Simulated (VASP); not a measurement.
# La8O11 (a cell with a defect) in VASP: a series of runs

La8O11 (a cell with a defect) is run at these levels: PBE; tasks: single point.

All numbers are computed with VASP 6.6.1; they aren't measurements. Logs are shortened: lines on timing, memory, paths and dates and some standing lists are left out, and cuts for length are marked.

## 1. The cell of the first run

The cell holds a defect, 19 atoms: a = 7.862 Å, b = 6.808 Å, c = 6.112 Å, α = 90.00°, β = 90.00°, γ = 90.00°.

## 2. Single point, PBE

INCAR

```
SYSTEM = La8O11
ALGO = Normal ; EDIFF = 1E-6
ENCUT = 520 ; GGA = PE
ISIF = 2 ; ISMEAR = 0
LASPH = .TRUE. ; LCHARG = .TRUE.
LELF = .TRUE. ; LREAL = Auto
LVHAR = .TRUE. ; LWAVE = .FALSE.
NBANDS = 92 ; NELM = 100
PREC = Accurate ; SIGMA = 0.05
```

KPOINTS

```
k-points
0
G
  2 2 2
  0 0 0
```

POSCAR

```
La8O11
1.0
   -3.9307780000     -6.8083070000      0.0000000000
    5.8961670000     -3.4041530000      0.0000000000
    0.0000000000      0.0000000000      6.1119540000
La O
8 11
Direct
    0.5055250242      0.6648506807      0.7840953973
    0.4935891563      0.3355558614      0.2580965105
    0.2569968781      0.1741500325      0.7515588304
    0.2418511787      0.8376996942      0.1953736890
   -0.0038403159      0.6600085395      0.7447027579
    0.0010015935      0.3341274156      0.2465340871
    0.7521098552      0.1661803121      0.7557584694
    0.7516941956      0.8433202463      0.2502198151
    0.5057032526      0.3366250006      0.6438340341
    0.7615817012      0.5075732414      0.0031453116
    0.2523431302      0.1572043032      0.3640503512
    0.4054677737      0.7091287958      0.4506370630
    0.5085399888      0.0192519649      0.0034465246
    0.0013794691      0.6727065883      0.3592183449
    0.0049073945      0.3290145748      0.6430059847
    0.2503752192      0.4761148053      0.0012397017
    0.7475097820      0.1727245863      0.3569977785
    0.7500727289      0.8310847337      0.6386878893
   -0.0210177232      0.0016644705      0.0098680389
```

Potentials or basis: VASP PAW PBE potentials, release 64 (La, O).

On the command line:

```bash
$ cat potpaw_PBE.64/La/POTCAR potpaw_PBE.64/O/POTCAR > POTCAR
$ mpirun -np 1 vasp_std > vasp.out
```

OUTCAR:

```text
SYSTEM = La8O11
   EDIFF = 1E-6
   ENCUT = 520
   GGA = PE
   ISIF = 2
   ISMEAR = 0
   LASPH = .TRUE.
   LREAL = Auto
   NELM = 100
   PREC = Accurate

 ion  position               nearest neighbor table
   1  0.506  0.665  0.784-  12 2.21   9 2.39  18 2.40  10 2.64  16 2.73  13 2.76   4 3.46   8 3.65
                             2 3.66
   2  0.494  0.336  0.258-  11 2.34   9 2.36  17 2.36  16 2.65  13 2.66   1 3.66
   3  0.257  0.174  0.752-  15 2.34   9 2.34  11 2.37  16 2.56  13 2.72   4 3.55
   4  0.242  0.838  0.195-  12 2.20  11 2.41  14 2.42  19 2.61  13 2.70  16 2.73   1 3.46   3 3.55
                             5 3.58
   5  0.996  0.660  0.745-  15 2.34  18 2.35  14 2.36  10 2.64   4 3.58
   6  0.001  0.334  0.247-  17 2.37  14 2.41  11 2.42  15 2.42  16 2.65  10 2.67  19 2.69
   7  0.752  0.166  0.756-   9 2.36  15 2.38  18 2.39  17 2.44  19 2.62  13 2.64  10 2.77
   8  0.752  0.843  0.250-  17 2.34  18 2.38  14 2.38  19 2.55  13 2.71  10 2.74   1 3.65
   9  0.506  0.337  0.644-   3 2.34   7 2.36   2 2.36   1 2.39
  10  0.762  0.508  0.003-   5 2.64   1 2.64   6 2.67   8 2.74   7 2.77
  11  0.252  0.157  0.364-   2 2.34   3 2.37   4 2.41   6 2.42
  12  0.405  0.709  0.451-   4 2.20   1 2.21
  13  0.509  0.019  0.003-   7 2.64   2 2.66   4 2.70   8 2.71   3 2.72   1 2.76
  14  0.001  0.673  0.359-   5 2.36   8 2.38   6 2.41   4 2.42
  15  0.005  0.329  0.643-   5 2.34   3 2.34   7 2.38   6 2.42
  16  0.250  0.476  0.001-   3 2.56   6 2.65   2 2.65   1 2.73   4 2.73
  17  0.748  0.173  0.357-   8 2.34   2 2.36   6 2.37   7 2.44
  18  0.750  0.831  0.639-   5 2.35   8 2.38   7 2.39   1 2.40
  19  0.979  0.002  0.010-   8 2.55   4 2.61   7 2.62   6 2.69

  LATTYP: Found a simple orthorhombic cell.
 ALAT       =     6.1119540000
 B/A-ratio  =     1.1139329430
 C/A-ratio  =     1.2862589965

  Lattice vectors:

 A1 = (   0.0000000000,   0.0000000000,  -6.1119540000)
 A2 = (   5.8961670000,  -3.4041530000,   0.0000000000)
 A3 = (  -3.9307780000,  -6.8083070000,   0.0000000000)

Analysis of symmetry for initial positions (statically):
=====================================================================
 Subroutine PRICEL returns:
 Original cell was already a primitive cell.

 Routine SETGRP: Setting up the symmetry group for a
 simple orthorhombic supercell.

 Subroutine GETGRP returns: Found  1 space group operations
 (whereof  1 operations were pure point group operations)
 out of a pool of  8 trial point group operations.

The static configuration has the point symmetry C_1 .

Analysis of symmetry for dynamics (positions and initial velocities):
=====================================================================
 Subroutine PRICEL returns:
 Original cell was already a primitive cell.

 Routine SETGRP: Setting up the symmetry group for a
 simple orthorhombic supercell.

 Subroutine GETGRP returns: Found  1 space group operations
 (whereof  1 operations were pure point group operations)
 out of a pool of  8 trial point group operations.

The dynamic configuration has the point symmetry C_1 .

 Subroutine INISYM returns: Found  1 space group operations
 (whereof  1 operations are pure point group operations),
 and found     1 'primitive' translations

----------------------------------------------------------------------------------------

                                     Primitive cell

  volume of cell :     327.1355

  direct lattice vectors                    reciprocal lattice vectors
    -3.930778000 -6.808307000  0.000000000    -0.063600634 -0.110159549  0.000000000
     5.896167000 -3.404153000  0.000000000     0.127201286 -0.073439699  0.000000000
     0.000000000  0.000000000  6.111954000     0.000000000  0.000000000  0.163613797

  length of vectors
     7.861555819  6.808306907  6.111954000     0.127201285  0.146879395  0.163613797

  position of ions in fractional coordinates (direct lattice)
     0.505525024  0.664850681  0.784095397
     0.493589156  0.335555861  0.258096511
     0.256996878  0.174150033  0.751558830
     0.241851179  0.837699694  0.195373689
     0.996159684  0.660008539  0.744702758
     0.001001593  0.334127416  0.246534087
[... 11 lines left out ...]
     0.750072729  0.831084734  0.638687889
     0.978982277  0.001664471  0.009868039

  ion indices of the primitive-cell ions
   primitive index   ion index
                 1           1
                 2           2
                 3           3
                 4           4
                 5           5
                 6           6
[... 11 lines left out ...]
                18          18
                19          19

----------------------------------------------------------------------------------------

 KPOINTS: k-points

Automatic generation of k-mesh.
 Grid dimensions read from file:
 generate k-points for:    2    2    2

 Generating k-lattice:

  Cartesian coordinates                     Fractional coordinates (reciprocal lattice)
    -0.031800317 -0.055079774  0.000000000     0.500000000  0.000000000  0.000000000
     0.063600643 -0.036719850  0.000000000     0.000000000  0.500000000  0.000000000
     0.000000000  0.000000000  0.081806898     0.000000000  0.000000000  0.500000000

  Length of vectors
     0.063600642  0.073439698  0.081806898

  Shift w.r.t. Gamma in fractional coordinates (k-lattice)
     0.000000000  0.000000000  0.000000000

 Subroutine IBZKPT returns following result:
 ===========================================

 Found      8 irreducible k-points:

 Following reciprocal coordinates:
            Coordinates               Weight
  0.000000  0.000000  0.000000      1.000000
  0.500000 -0.000000  0.000000      1.000000
  0.000000  0.500000  0.000000      1.000000
  0.500000  0.500000  0.000000      1.000000
  0.000000  0.000000  0.500000      1.000000
  0.500000 -0.000000  0.500000      1.000000
  0.000000  0.500000  0.500000      1.000000
  0.500000  0.500000  0.500000      1.000000
   k-points           NKPTS =      8   k-points in BZ     NKDIM =      8   number of bands    NBANDS=     92
   number of dos      NEDOS =    301   number of ions     NIONS =     19
   total plane-waves  NPLWV = 155520
   dimension x,y,z NGX =    60 NGY =   54 NGZ =   48
   dimension x,y,z NGXF=   120 NGYF=  108 NGZF=   96
   ions per type =               8  11
   NGX,Y,Z   is equivalent  to a cutoff of  12.69, 13.19, 13.06 a.u.
   NGXF,Y,Z  is equivalent  to a cutoff of  25.38, 26.37, 26.11 a.u.
 SYSTEM =  La8O11
   PREC   = accura    normal or accurate (medium, high low for compatibility)
   ISTART =      0    job   : 0-new  1-cont  2-samecut
   ICHARG =      2    charge: 1-file 2-atom 10-const
   ISPIN  =      1    spin polarized calculation?
   LNONCOLLINEAR =      F non collinear calculations
   LSORBIT =      F    spin-orbit coupling
   LASPH  =      T    aspherical Exc in radial PAW
   ENCUT  =  520.0 eV  38.22 Ry    6.18 a.u.  14.62 12.66 11.36*2*pi/ulx,y,z
   NELM   =    100;   NELMIN=  2; NELMDL= -5     # of ELM steps
   EDIFF  = 0.1E-05   stopping-criterion for ELM
   LREAL  =      T    real-space projection
   EDIFFG = 0.1E-04   stopping-criterion for IOM
   NSW    =      0    number of steps for IOM
   IBRION =     -1    ionic relax: 0-MD 1-quasi-New 2-CG
   NFREE  =      0    steps in history (QN), initial steepest desc. (CG)
   ISIF   =      2    stress and relaxation
   ISYM   =      2    0-nonsym 1-usesym 2-fastsym
   POTIM  = 0.5000    time-step for ionic-motion
   TEBEG  =    0.0;   TEEND  =   0.0 temperature during run
   PSTRESS=    0.0 pullay stress
   NELECT =     154.0000    total number of electrons
   NUPDOWN=      -1.0000    fix difference up-down
   EMIN   =  10.00;   EMAX   =-10.00  energy-range for DOS
   EFERMI =   0.00;   METHOD = LEGACY
   ISMEAR =     0;   SIGMA  =   0.05  broadening in eV -4-tet -1-fermi 0-gaus
   EFERMI_NEDOS =   21; number of points for ismear=-14 and -15
   IALGO  =     38    algorithm
   IMIX   =      4    mixing-type and parameters
     AMIX     =   0.40;   BMIX     =  1.00
     AMIX_MAG =   1.60;   BMIX_MAG =  1.00
  volume/ion in A,a.u.               =      17.22       116.19
  Fermi-wavevector in a.u.,A,eV,Ry     =   1.273520  2.406604 22.066659  1.621854
  Thomas-Fermi vector in A             =   2.406339
   LORBIT       =      0    0 simple, 1 ext, 2 COOP (PROOUT), +10 PAW based schemes
   GGA     = PE    functional components
   LHFCALC =     F    Hartree Fock is set to
   AEXX    =    0.0000 exact exchange contribution
   IVDW    =     0    specifies the selected vdW correction
   LEPSILON=     F    determine dielectric tensor
   LRPA    =     F    only Hartree local field effects (RPA)
 non-spin polarized calculation
 Gauss-broadening in eV      SIGMA  =   0.05
  energy-cutoff  :      520.00
  volume of cell :      327.14
 maximum number of plane-waves:      8844
 NGX is ok and might be reduce to    60

 number of electron     154.0000000 magnetization

 Free energy of the ion-electron system (eV)
  ---------------------------------------------------
  ext. energy  EPLUGINS =         0.00000000
  ---------------------------------------------------
  free energy    TOTEN  =      -154.88415602 eV

  energy without entropy =     -154.88382605  energy(sigma->0) =     -154.88399103

 E-fermi :   9.2548     XC(G=0): -10.3612

 val. band max:        9.1625540744   @ k =   0.5000  -0.0000   0.5000
 cond. band min:       9.3429458481   @ k =   0.0000   0.5000   0.0000
 fundamental gap:      0.1803917737
 Fermi energy:         9.2548272622

 k-point     1 :       0.0000    0.0000    0.0000
  band No.  band energies     occupation
      1     -24.0770      2.00000
      2     -23.9713      2.00000
      3     -23.8894      2.00000
      4     -23.8098      2.00000
      5     -23.7418      2.00000
      6     -23.6717      2.00000
[... 81 lines left out ...]
     88      10.7310      0.00000
     89      10.7978      0.00000

 k-point     2 :       0.5000   -0.0000    0.0000
  band No.  band energies     occupation
      1     -24.0477      2.00000
      2     -23.9993      2.00000
      3     -23.8832      2.00000
      4     -23.8146      2.00000
      5     -23.7464      2.00000
      6     -23.6709      2.00000
[... 550 lines left out ...]
      5     -23.7671      2.00000
      6     -23.6932      2.00000
[... 81 lines left out ...]
     88      10.7674      0.00000
     89      10.8230      0.00000
 [bands above 89 left out]

------------------------ aborting loop because EDIFF is reached ----------------------------------------

  FORCE on cell =-STRESS in cart. coord.  units (eV):
  Direction    XX          YY          ZZ          XY          YZ          ZX
  --------------------------------------------------------------------------------------
  -------------------------------------------------------------------------------------
  Total        1.2415414      1.4188060      7.0774460      0.2489001     -0.7749998     -1.7214043
  in kB        6.0805673      6.9487373     34.6624651      1.2190117     -3.7956353     -8.4307412
  external PRESSURE =      15.8972566 kB  Pullay stress =       0.0000000 kB

 VOLUME and BASIS-vectors are now :
 -----------------------------------------------------------------------------
  energy-cutoff  :      520.00
  volume of cell :      327.14
      direct lattice vectors                 reciprocal lattice vectors
    -3.930778000 -6.808307000  0.000000000    -0.063600634 -0.110159549  0.000000000
     5.896167000 -3.404153000  0.000000000     0.127201286 -0.073439699  0.000000000
     0.000000000  0.000000000  6.111954000     0.000000000  0.000000000  0.163613797

 POSITION                                       TOTAL-FORCE (eV/Angst)
 -----------------------------------------------------------------------------------
      1.93296     -5.70502      4.79235         0.083412      0.067476     -0.198072
      0.03830     -4.50279      1.57747         0.088652     -0.000883      0.082701
      0.01662     -2.34255      4.59349         0.037203      0.021111      0.031350
      3.98855     -4.49826      1.19411         0.044442      0.036216     -0.062021
     -0.02416     -9.02893      4.55159         0.053215      0.060344      0.020983
      1.96613     -1.14424      1.50680         0.012930      0.014140      0.056930
[... 11 lines left out ...]
      1.95184     -7.93587      3.90363         0.046522     -0.013934      0.042245
     -3.83835     -6.67088      0.06031         0.123180      0.068698      0.120371
 -----------------------------------------------------------------------------------
    total drift:                                0.000750     -0.001457     -0.001498

  FREE ENERGIE OF THE ION-ELECTRON SYSTEM (eV)
  ---------------------------------------------------
  free  energy   TOTEN  =      -154.8841560178 eV

  energy  without entropy=     -154.8838260465  energy(sigma->0) =     -154.88399103
```

Wall time 14 min (1 thread of Intel Xeon Platinum 8488C (Sapphire Rapids), shared host); peak memory 0.47 GiB.

What came out:

```
Free energy            : -154.8842 eV
Pressure               : 1.6 GPa
Largest force          : 1.017 eV/Å
Band gap on the k mesh : 0.18 eV
```

Forces in eV/Å, atoms in the order of the input:
```
La   0.083  0.067 -0.198
La   0.089 -0.001  0.083
La   0.037  0.021  0.031
La   0.044  0.036 -0.062
La   0.053  0.060  0.021
La   0.013  0.014  0.057
La   0.015  0.019  0.028
La   0.055  0.051  0.044
O   -0.018  0.019  0.075
O    0.154  0.101  0.160
O   -0.011 -0.017  0.027
O   -0.642 -0.420 -0.668
O   -0.070 -0.010  0.046
O    0.017 -0.017  0.047
O    0.024  0.026  0.038
O   -0.024 -0.031  0.071
O    0.011  0.025  0.038
O    0.047 -0.014  0.042
O    0.123  0.069  0.120
```

Levels at points of the mesh, in eV from the valence-band top:
| k point | band 75 | band 76 | band 77 | band 78 | band 79 | band 80 |
| --- | --- | --- | --- | --- | --- | --- |
| (0.00, 0.00, 0.00) | -3.67 | -3.49 | -0.42 | 0.26 | 0.54 | 0.69 |
| (0.50, 0.00, 0.00) | -3.63 | -3.56 | -0.07 | 0.39 | 0.47 | 0.63 |
| (0.00, 0.50, 0.00) | -3.70 | -3.51 | -0.44 | 0.18 | 0.67 | 0.77 |
| (0.50, 0.50, 0.00) | -3.71 | -3.48 | -0.23 | 0.23 | 0.45 | 0.72 |
| (0.00, 0.00, 0.50) | -3.45 | -3.41 | -0.01 | 0.52 | 0.66 | 0.92 |
| (0.50, 0.00, 0.50) | -3.59 | -3.38 | 0.00 | 0.53 | 0.66 | 0.94 |
| (0.00, 0.50, 0.50) | -3.50 | -3.35 | -0.05 | 0.39 | 0.75 | 0.88 |
| (0.50, 0.50, 0.50) | -3.50 | -3.30 | -0.05 | 0.40 | 0.79 | 0.87 |

Caveat: the k points lie up to 0.51 Å⁻¹ apart; spin-orbit coupling is left out, which moves the levels of the heavy elements.

## 3. Single point, PBE

INCAR

```
SYSTEM = La8O11
PREC = Accurate
ENCUT = 520
EDIFF = 1E-6
ISMEAR = 0
SIGMA = 0.05
LREAL = Auto
LASPH = .True.
NELM = 60
ALGO = Normal
ISIF = 2
LWAVE = .False.
LCHARG = .True.
GGA = PE
LELF = .True.
LVHAR = .True.
NBANDS = 92
```

KPOINTS

```
Automatic mesh
0
Gamma
  2 2 2
  0 0 0
```

POSCAR

```
La8O11
1.0
   -3.9307780000     -6.8083070000      0.0000000000
    5.8961670000     -3.4041530000      0.0000000000
    0.0000000000      0.0000000000      6.1119540000
La O
8 11
Direct
    0.5031359609      0.6652714833      0.7662529855
    0.4958303294      0.3375755725      0.2563636768
    0.2561484577      0.1739862053      0.7514850406
    0.2427977681      0.8364025519      0.1936946842
   -0.0062730877      0.6604632950      0.7454159504
    0.0016449155      0.3325293869      0.2472603688
    0.7523431107      0.1650181801      0.7561568690
    0.7480526118      0.8404240839      0.2496388225
    0.5051969925      0.3348999823      0.6454752441
    0.7537375498      0.5108023532      0.0106414413
    0.2531777565      0.1530322251      0.3641434474
    0.4483784299      0.6896261704      0.4026484820
    0.5111942873      0.0110942004      0.0023490033
    0.0058569541      0.6728839916      0.3601893928
    0.0045574919      0.3296744289      0.6434745746
    0.2531532031      0.4764334256      0.0043338023
    0.7489106582      0.1716022527      0.3577728170
    0.7501439693      0.8324418917      0.6396690813
   -0.0200921016      0.0036649927      0.0103241942
```

Potentials or basis: VASP PAW PBE potentials, release 64 (La, O).

On the command line:

```bash
$ cat potpaw_PBE.64/La/POTCAR potpaw_PBE.64/O/POTCAR > POTCAR
$ mpirun -np 1 vasp_std > vasp.out
```

It took 12 min on 1 thread of Intel Xeon Platinum 8488C (Sapphire Rapids), shared host; peak memory 0.47 GiB.

Results (log left out):

```yaml
Free_energy: -155.4939 eV
Pressure: 1.4 GPa
Largest_force: 1.076 eV/Å
Band_gap_on_the_k_mesh: 0.11 eV
```

Forces in eV/Å, atoms in the order of the input:
```
La   0.069  0.058 -0.248
La   0.052 -0.020  0.034
La   0.055  0.035  0.026
La   0.012  0.020  0.037
La   0.071  0.070  0.038
La   0.009  0.024  0.066
La   0.029  0.030  0.033
La   0.045  0.097  0.047
O    0.025  0.048  0.071
O    0.161  0.121  0.141
O   -0.025  0.044  0.038
O   -0.644 -0.534 -0.677
O   -0.099  0.043  0.029
O    0.004 -0.043  0.052
O    0.054  0.024  0.054
O    0.020 -0.026  0.094
O    0.021  0.012  0.048
O    0.070  0.004  0.055
O    0.070 -0.007  0.062
```

Stress tensor (GPa, compression positive):
```
 0.53  0.09 -0.33
 0.09  0.47 -0.16
-0.33 -0.16  3.26
```

Levels at points of the mesh, in eV from the valence-band top:
```csv
k point,band 75,band 76,band 77,band 78,band 79,band 80
"(0.00, 0.00, 0.00)",-3.87,-3.79,-0.76,0.18,0.38,0.53
"(0.50, 0.00, 0.00)",-3.87,-3.78,-0.47,0.23,0.41,0.63
"(0.00, 0.50, 0.00)",-3.87,-3.81,-0.70,0.11,0.40,0.59
"(0.50, 0.50, 0.00)",-3.87,-3.81,-0.53,0.25,0.37,0.53
"(0.00, 0.00, 0.50)",-3.66,-3.63,-0.08,0.43,0.58,0.81
"(0.50, 0.00, 0.50)",-3.76,-3.64,0.00,0.45,0.47,0.74
"(0.00, 0.50, 0.50)",-3.67,-3.57,-0.09,0.45,0.48,0.69
"(0.50, 0.50, 0.50)",-3.69,-3.57,-0.02,0.35,0.58,0.76
```

Caveat: the k points lie up to 0.51 Å⁻¹ apart; spin-orbit coupling is left out, which moves the levels of the heavy elements.
